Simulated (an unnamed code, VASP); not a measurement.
# ScH3 in VASP and in the unnamed code

INCAR

```
PREC     = Accurate       # precision mode
ENCUT    = 520            # plane-wave cutoff, eV
EDIFF    = 1E-7           # SCF threshold, eV
ISMEAR   = 0              # smearing method
SIGMA    = 0.1            # smearing width, eV
LREAL    = False          # projectors in reciprocal space
LASPH    = True           # aspherical terms in the spheres
NELM     = 60             # most SCF steps
ALGO     = Normal         # electronic algorithm
ISIF     = 2              # what is computed and relaxed
LWAVE    = False          # write WAVECAR
LCHARG   = False          # write CHGCAR
GGA      = PE             # functional
NBANDS   = 24             # bands
```

Contents of KPOINTS:

```
regular mesh
0
Gamma
  6 6 4
```

POSCAR

```
ScH3
1.0
    5.4220043400      0.0000000000      0.0000000000
   -2.7110021700      4.6955935000      0.0000000000
    0.0000000000      0.0000000000      4.1868337200
Sc H
2 6
Direct
    0.3333333300      0.6666666700      0.7500000000
    0.6666666700      0.3333333300      0.2500000000
    0.8288193500      0.1711806500      0.7500000000
    0.3423613000      0.1711806500      0.7500000000
    0.1711806500      0.8288193500      0.2500000000
    0.6576387000      0.8288193500      0.2500000000
    0.8288193500      0.6576387000      0.7500000000
    0.1711806500      0.3423613000      0.2500000000
```

Input for the unnamed code:

```yaml
crystal:
  lattice:
    - [5.42200434, 0.0, 0.0]
    - [-2.71100217, 4.6955935, 0.0]
    - [0.0, 0.0, 4.18683372]
  atoms:
    - { symbol: Sc, position: [0.33333333, 0.66666667, 0.75] }
    - { symbol: Sc, position: [0.66666667, 0.33333333, 0.25] }
    - { symbol: H, position: [0.82881935, 0.17118065, 0.75] }
    - { symbol: H, position: [0.3423613, 0.17118065, 0.75] }
    - { symbol: H, position: [0.17118065, 0.82881935, 0.25] }
    - { symbol: H, position: [0.6576387, 0.82881935, 0.25] }
    - { symbol: H, position: [0.82881935, 0.6576387, 0.75] }
    - { symbol: H, position: [0.17118065, 0.3423613, 0.25] }
basis:
  ecutwfc: 420
kpoints:
  mp_grid: { grid: [6, 6, 4] }
hamiltonian:
  xc: pbe
scf:
  occupations: { method: gaussian, width: 0.1 }
  lower_state_search: "off"
output:
  forces: true
  stress: true
  eigenvalues: true
```

Change from the starting cell: species swapped into the Nd3Sc type (P6_3/mmc, No. 194).

Alike in both runs: task single point; functional PBE; k mesh 6 × 6 × 4; occupations gaussian, width 0.1 eV; no spin polarisation.

```csv
,VASP,unnamed code
version,VASP 6.6.1,unnamed code
potentials or method,"VASP PAW PBE potentials, release 64 (Sc_sv, H), cutoff 520 eV","scalar-relativistic, plane waves, PAW"
valence electrons in the cell,28,28
```

|  | VASP | unnamed code | unnamed code less VASP |
| --- | --- | --- | --- |
| gap on the k mesh at the Fermi level (eV) | none | none | - |
| pressure (GPa) | -20.5 | -20.4 | +0.07 |
| traceless stress, the component that is largest in VASP (GPa) | -4.04 | -4.05 | -0.012 |
| rms of the force components (eV/Å) | 0.373 | 0.374 | +0.0013 |

Atom by atom the forces differ by 0.001 eV/Å (rms over components). A gap of «none» marks a metal or a gap that the smearing closes.

The k mesh is coarse, so the values compare programs but aren't converged.

Time and hardware:

- unnamed code: 2.1 s of wall time on 1 thread of an Arm Neoverse V2, started by `dft run input.yaml --threads 1 --pin off --max-ram 2048MiB --backend cpu --events-out ev --progress --plain --runs-dir out`.

Each run was timed once on a host shared with other jobs, which can slow it. A time includes anything else that the run computed. The unnamed code was a development build. These times show the scale of the cost.
